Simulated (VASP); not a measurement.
A run of VASP 6.6.1 is set up as follows.

File INCAR:

```
PREC = Accurate ; ENCUT = 400
EDIFF = 1E-6 ; ISMEAR = 0
SIGMA = 0.04 ; LREAL = F
LASPH = T ; NELM = 120
ALGO = Normal ; ISIF = 2
LWAVE = F ; LCHARG = T
LDIPOL = T ; IDIPOL = 3
DIPOL = 0.5 0.5 0.378 ; GGA = PS
IVDW = 13 ; LELF = T
LVHAR = T ; LVACPOTAV = T
NBANDS = 18 ; GGA_COMPAT = F
NELMDL = -8
```

KPOINTS

```
regular mesh
0
Gamma
  12 12 1
```

The input POSCAR:

```
TaS2
1.0
    3.2376259060      0.0000000000      0.0000000000
   -1.6188129530      2.8038662825      0.0000000000
    0.0000000000      0.0000000000     24.5200000000
S Ta
2 1
Direct
    0.6666666667      0.3333333333      0.3134689279
    0.6666666667      0.3333333333      0.4419803749
    0.3333333333      0.6666666667      0.3778221939
```

Potentials or basis: VASP PAW PBE potentials, release 64 (S, Ta_pv).

Launch:

```bash
$ cat potpaw_PBE.64/S/POTCAR potpaw_PBE.64/Ta_pv/POTCAR > POTCAR
$ mpirun -np 1 vasp_std > vasp.out
```

(1) Predict the dispersion energy per atom.

(2) Estimate the largest force.

Results:

(1) -0.127 eV.

(2) 0.061 eV/Å.

Caveat: the PAW data sets were made with another functional, which shifts forces and pressure a little.

Run time: the PBEsol+D4 single point behind this (3 atoms in its input) took 83 s of wall time on one MPI rank of Intel Xeon Platinum 8259CL (Skylake/Cascade Lake). The host was shared with other jobs.
